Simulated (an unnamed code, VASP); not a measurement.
# Two plane-wave programs on Al4P

```
CELL_PARAMETERS angstrom
-2.09607 2.09607 4.10415
2.09607 -2.09607 4.10415
2.09607 2.09607 -4.10415
ATOMIC_POSITIONS crystal
Al 0.23700 0.23700 0.00000
Al 0.76300 0.76300 0.00000
Al 0.50000 0.00000 0.50000
Al 0.00000 0.50000 0.50000
P 0.00000 0.00000 0.00000
```

Change from the starting cell: species swapped into the SnF4 type (I4/mmm, No. 139).

Alike in both runs: task relaxation of cell and atoms; functional PBE; k mesh 6 × 6 × 6; occupations gaussian, width 0.1 eV; no spin polarisation.

|  | VASP | unnamed code |
| --- | --- | --- |
| version | VASP 6.6.1 | unnamed code |
| potentials or method | VASP PAW PBE potentials, release 64 (Al, P), cutoff 600 eV | scalar-relativistic, plane waves, PAW |
| valence electrons in the cell | 17 | 17 |

```csv
,VASP,unnamed code,unnamed code less VASP
"gap on the k mesh at the Fermi level, each at its own relaxed structure (eV)",none,none,-
relaxed volume (Å³/atom),18.69,18.68,-0.007
relaxed cell length with the largest relative difference (Å),5.145,5.142,-0.0033
```

A gap of «none» marks a metal or a gap that the smearing closes.

Noted on VASP's run: the volume moved by over 15 %.

How long it took:

|  | VASP | unnamed code |
| --- | --- | --- |
| wall time | not given | 30 s |
| run on | 1 core | 1 thread |
| processor | Intel Xeon 6975P-C (Granite Rapids) | Arm Neoverse V2 |
| launch command | `mpirun -np 1 vasp_std > vasp.out` | `dft run input.yaml --threads 1 --pin off --max-ram 2560MiB --backend cpu --events-out ev --progress --plain --runs-dir out` |

Each run was timed once on a host shared with other jobs, which can slow it. The unnamed code's time covers its whole relaxation, of 13 steps. The unnamed code was a development build. These times show the scale of the cost.
